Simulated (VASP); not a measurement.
# Ca (Pm-3m) in VASP: a series of runs, part 2 of 2

VASP 6.6.1.

## 3. Single point, PBEsol (Ba replaced by Ca, lengths x 0.891, strained)

File INCAR:

```
SYSTEM = Ca
ALGO = Normal ; EDIFF = 1E-6
ENCUT = 500 ; GGA = PS
GGA_COMPAT = .False. ; ISIF = 2
ISMEAR = 0 ; LASPH = .True.
LCHARG = .False. ; LREAL = .False.
LWAVE = .False. ; NBANDS = 11
NELM = 120 ; PREC = Accurate
SIGMA = 0.1
```

File KPOINTS:

```
k-points
0
Gamma
  12 12 12
  0 0 0
```

File POSCAR:

```
Ca
1.0
    3.4479967645      0.0000000000      0.0000000000
    0.0000000000      3.4479967645      0.0000000000
    0.0000000000      0.0000000000      3.4479967645
Ca
1
Direct
    0.0000000000      0.0000000000      0.0000000000
```

Potentials or basis: VASP PAW PBE potentials, release 64 (Ca_sv).

Command:

```console
> cat potpaw_PBE.64/Ca_sv/POTCAR > POTCAR
> mpirun -np 1 vasp_std > vasp.out
```

OUTCAR:

```text
SYSTEM = Ca
   EDIFF = 1E-6
   ENCUT = 500
   GGA = PS
   ISIF = 2
   ISMEAR = 0
   LASPH = .True.
   LREAL = .False.
   NELM = 120
   PREC = Accurate

 ion  position               nearest neighbor table
   1  0.000  0.000  0.000-

  LATTYP: Found a simple cubic cell.
 ALAT       =     3.4479967645

  Lattice vectors:

 A1 = (   3.4479967645,   0.0000000000,   0.0000000000)
 A2 = (   0.0000000000,   3.4479967645,   0.0000000000)
 A3 = (   0.0000000000,   0.0000000000,   3.4479967645)

Analysis of symmetry for initial positions (statically):
=====================================================================
 Subroutine PRICEL returns:
 Original cell was already a primitive cell.

 Routine SETGRP: Setting up the symmetry group for a
 simple cubic supercell.

 Subroutine GETGRP returns: Found 48 space group operations
 (whereof 48 operations were pure point group operations)
 out of a pool of 48 trial point group operations.

The static configuration has the point symmetry O_h .

Analysis of symmetry for dynamics (positions and initial velocities):
=====================================================================
 Subroutine PRICEL returns:
 Original cell was already a primitive cell.

 Routine SETGRP: Setting up the symmetry group for a
 simple cubic supercell.

 Subroutine GETGRP returns: Found 48 space group operations
 (whereof 48 operations were pure point group operations)
 out of a pool of 48 trial point group operations.

The dynamic configuration has the point symmetry O_h .

 Subroutine INISYM returns: Found 48 space group operations
 (whereof 48 operations are pure point group operations),
 and found     1 'primitive' translations

----------------------------------------------------------------------------------------

                                     Primitive cell

  volume of cell :      40.9921
[... 111 lines left out ...]
   LORBIT       =      0    0 simple, 1 ext, 2 COOP (PROOUT), +10 PAW based schemes
   GGA     = PS    functional components
   LHFCALC =     F    Hartree Fock is set to
   AEXX    =    0.0000 exact exchange contribution
   IVDW    =     0    specifies the selected vdW correction
   LEPSILON=     F    determine dielectric tensor
   LRPA    =     F    only Hartree local field effects (RPA)
 non-spin polarized calculation
 Gauss-broadening in eV      SIGMA  =   0.10
  energy-cutoff  :      500.00
  volume of cell :       40.99
 maximum number of plane-waves:      1064
 NGX is ok and might be reduce to    28

 number of electron      10.0000002 magnetization

 Free energy of the ion-electron system (eV)
  ---------------------------------------------------
  ext. energy  EPLUGINS =         0.00000000
  ---------------------------------------------------
  free energy    TOTEN  =        -1.74382146 eV

  energy without entropy =       -1.73959779  energy(sigma->0) =       -1.74170963

 E-fermi :   1.9205     XC(G=0):  -7.8811

 val. band max:        1.9112714985   @ k =   0.5000   0.4167   0.2500
 cond. band min:       1.9286895160   @ k =   0.5000   0.5000   0.2500
 fundamental gap:      0.0174180175
 Fermi energy:         1.9205172182

 k-point     1 :       0.0000    0.0000    0.0000
  band No.  band energies     occupation
      1     -40.0220      2.00000
      2     -20.9716      2.00000
      3     -20.9716      2.00000
      4     -20.9716      2.00000
      5      -2.0223      2.00000
      6       2.7107      0.00000
      7       2.7107      0.00000
      8       6.1848      0.00000
      9       6.1848      0.00000
     10       6.1848      0.00000
     11      10.8403      0.00000
[... 309 lines left out ...]
 k-point    24 :       0.4167    0.3333    0.0000
  band No.  band energies     occupation
      1     -39.9831      2.00000
      2     -21.1860      2.00000
      3     -21.1357      2.00000
      4     -20.9352      2.00000
      5       1.2033      2.00000
      6       2.3955      0.00000
      7       3.9604      0.00000
      8       4.4045      0.00000
      9       5.1635      0.00000
     10       5.4126      0.00000
     11       7.4096      0.00000

 [... further k-points ...]

------------------------ aborting loop because EDIFF is reached ----------------------------------------

  FORCE on cell =-STRESS in cart. coord.  units (eV):
  Direction    XX          YY          ZZ          XY          YZ          ZX
  --------------------------------------------------------------------------------------
  -------------------------------------------------------------------------------------
  Total       -0.0022873     -0.0022873     -0.0022873      0.0000000      0.0000000     -0.0000000
  in kB       -0.0894005     -0.0894005     -0.0894005      0.0000000      0.0000000     -0.0000000
  external PRESSURE =      -0.0894005 kB  Pullay stress =       0.0000000 kB

 VOLUME and BASIS-vectors are now :
 -----------------------------------------------------------------------------
  energy-cutoff  :      500.00
  volume of cell :       40.99
      direct lattice vectors                 reciprocal lattice vectors
     3.447996765  0.000000000  0.000000000     0.290023474  0.000000000  0.000000000
     0.000000000  3.447996765  0.000000000     0.000000000  0.290023474  0.000000000
     0.000000000  0.000000000  3.447996765     0.000000000  0.000000000  0.290023474

 POSITION                                       TOTAL-FORCE (eV/Angst)
 -----------------------------------------------------------------------------------
      0.00000      0.00000      0.00000         0.000000      0.000000      0.000000
 -----------------------------------------------------------------------------------
    total drift:                               -0.000000     -0.000000     -0.000000

  FREE ENERGIE OF THE ION-ELECTRON SYSTEM (eV)
  ---------------------------------------------------
  free  energy   TOTEN  =        -1.7438214613 eV

  energy  without entropy=       -1.7395977938  energy(sigma->0) =       -1.74170963
```

stdout:

```text
POSCAR found type information on POSCAR Ca
 POSCAR found :  1 types and       1 ions
 scaLAPACK will be used
 -----------------------------------------------------------------------------
|                                                                             |
|                                                                             |
|     You enforced a specific xc type in the INCAR file but a different       |
|     I HOPE YOU KNOW WHAT YOU ARE DOING!                                     |
|                                                                             |
 -----------------------------------------------------------------------------

 LDA part: xc-table for (Slater+PW92), standard interpolation
 POSCAR, INCAR and KPOINTS ok, starting setup
 FFT: planning ... GRIDC
 FFT: planning ... GRID_SOFT
 FFT: planning ... GRID
 WAVECAR not read
 entering main loop
```

Wall time 20 s (1 thread of Intel Xeon 8481C, shared host); peak memory 0.18 GiB.

Results:

```yaml
Free_energy: -1.7438 eV
Pressure: 0.0 GPa
Band_gap_on_the_k_mesh: zero (bands 5 and 6 overlap by 1.12 eV)
```

Levels at points of the mesh, in eV from the Fermi level:
```csv
k point,band 1,band 2,band 3,band 4,band 5,band 6,band 7,band 8,band 9,band 10
"(0.00, 0.00, 0.00)",-41.94,-22.89,-22.89,-22.89,-3.94,0.79,0.79,4.26,4.26,4.26
"(0.50, 0.00, 0.00)",-41.92,-23.15,-22.87,-22.87,-1.20,-0.48,1.32,2.95,2.95,4.38
"(0.50, 0.50, 0.00)",-41.90,-23.11,-23.11,-22.85,-0.46,0.94,2.49,2.49,3.27,3.27
"(0.50, 0.50, 0.50)",-41.87,-23.08,-23.08,-23.08,0.64,0.64,0.64,5.07,5.07,5.79
```

Caveat: the cell differs from its parent crystal (Ba replaced by Ca, lengths x 0.891, strained); the PAW data sets were made with another functional, which shifts forces and pressure a little.

The gap in the log of VASP goes by the Fermi energy; the results here count the filled bands.